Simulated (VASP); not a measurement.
# Al12Cl in VASP: single point with PBE+D3(BJ)

Aim: the single point of Al12Cl with PBE+D3(BJ).

Program: VASP 6.6.1. These are calculated values, not measurements. Logs are shortened: lines on timing, memory, paths and dates and some standing lists are left out, and cuts for length are marked.

## Step 1: The cell of the first run

The cell holds a slab with vacuum, 13 atoms: a = 5.631 Å, b = 5.631 Å, c = 21.150 Å, α = 90.00°, β = 90.00°, γ = 90.00°.

## Step 2: Single point, PBE+D3(BJ)

Input file INCAR:

```
ALGO = Normal ; DIPOL = 0.5 0.5 0.306
EDIFF = 1E-6 ; ENCUT = 520
GGA = PE ; IDIPOL = 3
ISIF = 2 ; ISMEAR = 0
IVDW = 12 ; LASPH = T
LCHARG = F ; LDIPOL = T
LREAL = F ; LWAVE = F
NBANDS = 34 ; NELM = 80
PREC = Accurate ; SIGMA = 0.1
```

Input file KPOINTS:

```
k-points
0
Gamma
  5 5 1
```

Input file POSCAR:

```
Al12Cl
1.0
    5.6314608525      0.0000000000      0.0000000000
    0.0000000000      5.6314608525      0.0000000000
    0.0000000000      0.0000000000     21.1495692393
Al Cl
12 1
Direct
    0.2500000000      0.2500000000      0.1891291475
    0.2500000000      0.7500000000      0.1891291475
    0.7500000000      0.2500000000      0.1891291475
    0.7500000000      0.7500000000      0.1891291475
    0.0000000000      0.0000000000      0.2871045368
    0.0000000000      0.5000000000      0.2871045368
    0.5000000000      0.0000000000      0.2871045368
    0.5000000000      0.5000000000      0.2871045368
    0.2500000000      0.2500000000      0.3853302707
    0.2500000000      0.7500000000      0.3853302707
    0.7500000000      0.2500000000      0.3853302707
    0.7500000000      0.7500000000      0.3853302707
    0.3333333333      0.4166666667      0.5271771313
```

Potentials or basis: VASP PAW PBE potentials, release 64 (Al, Cl).

Started as:

```console
$ cat potpaw_PBE.64/Al/POTCAR potpaw_PBE.64/Cl/POTCAR > POTCAR
$ mpirun -np 1 vasp_std > vasp.out
```

OUTCAR:

```text
EDIFF = 1E-6
   ENCUT = 520
   GGA = PE
   ISIF = 2
   ISMEAR = 0
   IVDW = 12
   LASPH = T
   LREAL = F
   NELM = 80
   PREC = Accurate
 IVDW          = 12

 ion  position               nearest neighbor table
   1  0.250  0.250  0.189-   2 2.82   3 2.82   2 2.82   3 2.82   7 2.87   8 2.87   5 2.87   6 2.87

   2  0.250  0.750  0.189-   1 2.82   4 2.82   1 2.82   4 2.82   7 2.87   8 2.87   5 2.87   6 2.87

   3  0.750  0.250  0.189-   1 2.82   4 2.82   4 2.82   1 2.82   7 2.87   8 2.87   5 2.87   6 2.87
[... 15 lines left out ...]
  11  0.750  0.250  0.385-   9 2.82  12 2.82  12 2.82   9 2.82   5 2.88   6 2.88   7 2.88   8 2.88

  12  0.750  0.750  0.385-  10 2.82  11 2.82  11 2.82  10 2.82   5 2.88   6 2.88   7 2.88   8 2.88

  13  0.333  0.417  0.527-

  LATTYP: Found a simple tetragonal cell.
 ALAT       =     5.6314608525
 C/A-ratio  =     3.7556097420

  Lattice vectors:

 A1 = (   5.6314608525,   0.0000000000,   0.0000000000)
 A2 = (   0.0000000000,   5.6314608525,   0.0000000000)
 A3 = (   0.0000000000,   0.0000000000,  21.1495692393)

Analysis of symmetry for initial positions (statically):
=====================================================================
 Subroutine PRICEL returns:
 Original cell was already a primitive cell.

 Routine SETGRP: Setting up the symmetry group for a
 simple tetragonal supercell.

 Subroutine GETGRP returns: Found  1 space group operations
 (whereof  1 operations were pure point group operations)
 out of a pool of 16 trial point group operations.

The static configuration has the point symmetry C_1 .

Analysis of symmetry for dynamics (positions and initial velocities):
=====================================================================
 Subroutine PRICEL returns:
 Original cell was already a primitive cell.

 Routine SETGRP: Setting up the symmetry group for a
 simple tetragonal supercell.

 Subroutine GETGRP returns: Found  1 space group operations
 (whereof  1 operations were pure point group operations)
 out of a pool of 16 trial point group operations.

The dynamic configuration has the point symmetry C_1 .

 Subroutine INISYM returns: Found  1 space group operations
 (whereof  1 operations are pure point group operations),
 and found     1 'primitive' translations

----------------------------------------------------------------------------------------

                                     Primitive cell

  volume of cell :     670.7237

  direct lattice vectors                    reciprocal lattice vectors
     5.631460853  0.000000000  0.000000000     0.177573817  0.000000000  0.000000000
     0.000000000  5.631460853  0.000000000     0.000000000  0.177573817  0.000000000
     0.000000000  0.000000000 21.149569239     0.000000000  0.000000000  0.047282287

  length of vectors
     5.631460853  5.631460853 21.149569239     0.177573817  0.177573817  0.047282287

  position of ions in fractional coordinates (direct lattice)
     0.250000000  0.250000000  0.189129147
     0.250000000  0.750000000  0.189129147
     0.750000000  0.250000000  0.189129147
     0.750000000  0.750000000  0.189129147
     0.000000000  0.000000000  0.287104537
     0.000000000  0.500000000  0.287104537
     0.500000000  0.000000000  0.287104537
     0.500000000  0.500000000  0.287104537
     0.250000000  0.250000000  0.385330271
     0.250000000  0.750000000  0.385330271
     0.750000000  0.250000000  0.385330271
     0.750000000  0.750000000  0.385330271
     0.333333333  0.416666667  0.527177131

  ion indices of the primitive-cell ions
   primitive index   ion index
                 1           1
                 2           2
                 3           3
                 4           4
                 5           5
                 6           6
                 7           7
                 8           8
                 9           9
                10          10
                11          11
                12          12
                13          13

----------------------------------------------------------------------------------------

 KPOINTS: k-points

Automatic generation of k-mesh.
 Grid dimensions read from file:
 generate k-points for:    5    5    1

 Generating k-lattice:

  Cartesian coordinates                     Fractional coordinates (reciprocal lattice)
     0.035514763  0.000000000  0.000000000     0.200000000  0.000000000  0.000000000
     0.000000000  0.035514763  0.000000000     0.000000000  0.200000000  0.000000000
     0.000000000  0.000000000  0.047282287     0.000000000  0.000000000  1.000000000

  Length of vectors
     0.035514763  0.035514763  0.047282287

  Shift w.r.t. Gamma in fractional coordinates (k-lattice)
     0.000000000  0.000000000  0.000000000

 Subroutine IBZKPT returns following result:
 ===========================================

 Found     13 irreducible k-points:

 Following reciprocal coordinates:
            Coordinates               Weight
  0.000000  0.000000  0.000000      1.000000
  0.200000  0.000000  0.000000      2.000000
  0.000000  0.200000  0.000000      2.000000
  0.400000  0.000000  0.000000      2.000000
  0.000000  0.400000  0.000000      2.000000
  0.200000  0.200000  0.000000      2.000000
 -0.200000  0.200000  0.000000      2.000000
  0.400000  0.200000  0.000000      2.000000
 -0.200000  0.400000  0.000000      2.000000
 -0.400000  0.200000  0.000000      2.000000
  0.200000  0.400000  0.000000      2.000000
  0.400000  0.400000  0.000000      2.000000
 -0.400000  0.400000  0.000000      2.000000
   k-points           NKPTS =     13   k-points in BZ     NKDIM =     13   number of bands    NBANDS=     34
   number of dos      NEDOS =    301   number of ions     NIONS =     13
   total plane-waves  NPLWV = 282240
   dimension x,y,z NGX =    42 NGY =   42 NGZ =  160
   dimension x,y,z NGXF=    84 NGYF=   84 NGZF=  320
   ions per type =              12   1
   NGX,Y,Z   is equivalent  to a cutoff of  12.40, 12.40, 12.58 a.u.
   NGXF,Y,Z  is equivalent  to a cutoff of  24.80, 24.80, 25.15 a.u.
 SYSTEM =  unknown system
   PREC   = accura    normal or accurate (medium, high low for compatibility)
   ISTART =      0    job   : 0-new  1-cont  2-samecut
   ICHARG =      2    charge: 1-file 2-atom 10-const
   ISPIN  =      1    spin polarized calculation?
   LNONCOLLINEAR =      F non collinear calculations
   LSORBIT =      F    spin-orbit coupling
   LASPH  =      T    aspherical Exc in radial PAW
   ENCUT  =  520.0 eV  38.22 Ry    6.18 a.u.  10.47 10.47 39.32*2*pi/ulx,y,z
   NELM   =     80;   NELMIN=  2; NELMDL= -5     # of ELM steps
   EDIFF  = 0.1E-05   stopping-criterion for ELM
   LREAL  =      F    real-space projection
   EDIFFG = 0.1E-04   stopping-criterion for IOM
   NSW    =      0    number of steps for IOM
   IBRION =     -1    ionic relax: 0-MD 1-quasi-New 2-CG
   NFREE  =      0    steps in history (QN), initial steepest desc. (CG)
   ISIF   =      2    stress and relaxation
   ISYM   =      2    0-nonsym 1-usesym 2-fastsym
   POTIM  = 0.5000    time-step for ionic-motion
   TEBEG  =    0.0;   TEEND  =   0.0 temperature during run
   PSTRESS=    0.0 pullay stress
   NELECT =      43.0000    total number of electrons
   NUPDOWN=      -1.0000    fix difference up-down
   EMIN   =  10.00;   EMAX   =-10.00  energy-range for DOS
   EFERMI =   0.00;   METHOD = LEGACY
   ISMEAR =     0;   SIGMA  =   0.10  broadening in eV -4-tet -1-fermi 0-gaus
   EFERMI_NEDOS =   21; number of points for ismear=-14 and -15
   IALGO  =     38    algorithm
   IMIX   =      4    mixing-type and parameters
     AMIX     =   0.40;   BMIX     =  1.00
     AMIX_MAG =   1.60;   BMIX_MAG =  1.00
  volume/ion in A,a.u.               =      51.59       348.17
  Fermi-wavevector in a.u.,A,eV,Ry     =   0.655214  1.238175  5.841052  0.429305
  Thomas-Fermi vector in A             =   1.726018
   LORBIT       =      0    0 simple, 1 ext, 2 COOP (PROOUT), +10 PAW based schemes
   GGA     = PE    functional components
   LHFCALC =     F    Hartree Fock is set to
   AEXX    =    0.0000 exact exchange contribution
   IVDW    =    12    specifies the selected vdW correction
   LEPSILON=     F    determine dielectric tensor
   LRPA    =     F    only Hartree local field effects (RPA)
 non-spin polarized calculation
 Gauss-broadening in eV      SIGMA  =   0.10
  energy-cutoff  :      520.00
  volume of cell :      670.72
 maximum number of plane-waves:     18155
 NGX is ok and might be reduce to    42

 dipolmoment           0.000000      0.000000     -0.010019 electrons x Angstroem

 number of electron      43.0000000 magnetization

 dipolmoment           0.000000      0.000000      0.521262 electrons x Angstroem

 Free energy of the ion-electron system (eV)
  ---------------------------------------------------
  ext. energy  EPLUGINS =         0.00000000
  ---------------------------------------------------
  free energy    TOTEN  =       -43.59330624 eV

  energy without entropy =      -43.57235787  energy(sigma->0) =      -43.58283206

 E-fermi :  -1.3706     XC(G=0):  -4.3442

 val. band max:       -1.3837027607   @ k =   0.4000   0.0000   0.0000
 cond. band min:      -1.3639435453   @ k =   0.0000   0.0000   0.0000
 fundamental gap:      0.0197592154
 Fermi energy:        -1.3706153491

 k-point     1 :       0.0000    0.0000    0.0000
  band No.  band energies     occupation
      1     -14.0578      2.00000
      2     -11.6952      2.00000
      3      -9.5462      2.00000
      4      -7.1871      2.00000
      5      -7.1815      2.00000
      6      -7.0629      2.00000
[... 457 lines left out ...]
     32       1.7131      0.00000
     33       1.7976      0.00000
 [bands above 33 left out]

------------------------ aborting loop because EDIFF is reached ----------------------------------------

 vacuum level on the upper side and lower side of the slab       (xc-potential included)         1.265        -1.623

 Edisp (eV)   -2.73328

 E8    (eV) :    -1.2689

  FORCE on cell =-STRESS in cart. coord.  units (eV):
  Direction    XX          YY          ZZ          XY          YZ          ZX
  --------------------------------------------------------------------------------------
  -------------------------------------------------------------------------------------
  Total      -6.47627    -6.68859    -6.44626    -0.00461    -0.35383    -0.32893
  in kB     -15.47006   -15.97724   -15.39837    -0.01101    -0.84521    -0.78571
  external pressure =      -15.62 kB  Pullay stress =        0.00 kB

 VOLUME and BASIS-vectors are now :
 -----------------------------------------------------------------------------
  energy-cutoff  :      520.00
  volume of cell :      670.72
      direct lattice vectors                 reciprocal lattice vectors
     5.631460853  0.000000000  0.000000000     0.177573817  0.000000000  0.000000000
     0.000000000  5.631460853  0.000000000     0.000000000  0.177573817  0.000000000
     0.000000000  0.000000000 21.149569239     0.000000000  0.000000000  0.047282287

 POSITION                                       TOTAL-FORCE (eV/Angst)
 -----------------------------------------------------------------------------------
      1.40787      1.40787      4.00000         0.003020      0.021424      0.111324
      1.40787      4.22360      4.00000        -0.016819     -0.026969      0.078855
      4.22360      1.40787      4.00000        -0.007907     -0.039249      0.042003
      4.22360      4.22360      4.00000         0.014381      0.038321     -0.042077
      0.00000      0.00000      6.07214        -0.045499     -0.016124     -0.031452
      0.00000      2.81573      6.07214         0.013176      0.019994      0.036722
      2.81573      0.00000      6.07214         0.045509      0.004425      0.001245
      2.81573      2.81573      6.07214        -0.000919      0.006795      0.085947
      1.40787      1.40787      8.14957         0.048520      0.096201      0.927476
      1.40787      4.22360      8.14957        -0.008101     -0.003014      0.346085
      4.22360      1.40787      8.14957         0.027512     -0.049278      0.151402
      4.22360      4.22360      8.14957         0.038344      0.063849      0.113415
      1.87715      2.34644     11.14957        -0.111217     -0.116377     -1.820944
 -----------------------------------------------------------------------------------
    total drift:                               -0.000005     -0.000046     -0.000218

  FREE ENERGIE OF THE ION-ELECTRON SYSTEM (eV)
  ---------------------------------------------------
  free  energy   TOTEN  =       -46.3265853820 eV

  energy  without entropy=      -46.3056370088  energy(sigma->0) =      -46.31611120

 vacuum level on the upper side and lower side of the slab         5.862         2.886
```

It took 5.1 min on 1 thread of Intel Xeon 6975P-C (Granite Rapids), shared host; peak memory 0.71 GiB.

Results:

* Free energy: -46.3266 eV
* Largest force: 1.828 eV/Å
* Band gap on the k mesh: zero (an odd number of electrons rules out a gap without spin polarisation)
* Dispersion energy per atom: -0.210 eV

Forces on the atoms (eV/Å):
```
Al   0.003  0.021  0.111
Al  -0.017 -0.027  0.079
Al  -0.008 -0.039  0.042
Al   0.014  0.038 -0.042
Al  -0.045 -0.016 -0.031
Al   0.013  0.020  0.037
Al   0.046  0.004  0.001
Al  -0.001  0.007  0.086
Al   0.049  0.096  0.927
Al  -0.008 -0.003  0.346
Al   0.028 -0.049  0.151
Al   0.038  0.064  0.113
Cl  -0.111 -0.116 -1.821
```

Levels at points of the mesh, in eV from the Fermi level:
```tsv
k point	band 20	band 21	band 22	band 23	band 24	band 25
(0.00, 0.00, 0.00)	-0.55	-0.38	-0.27	0.01	0.02	0.06
```
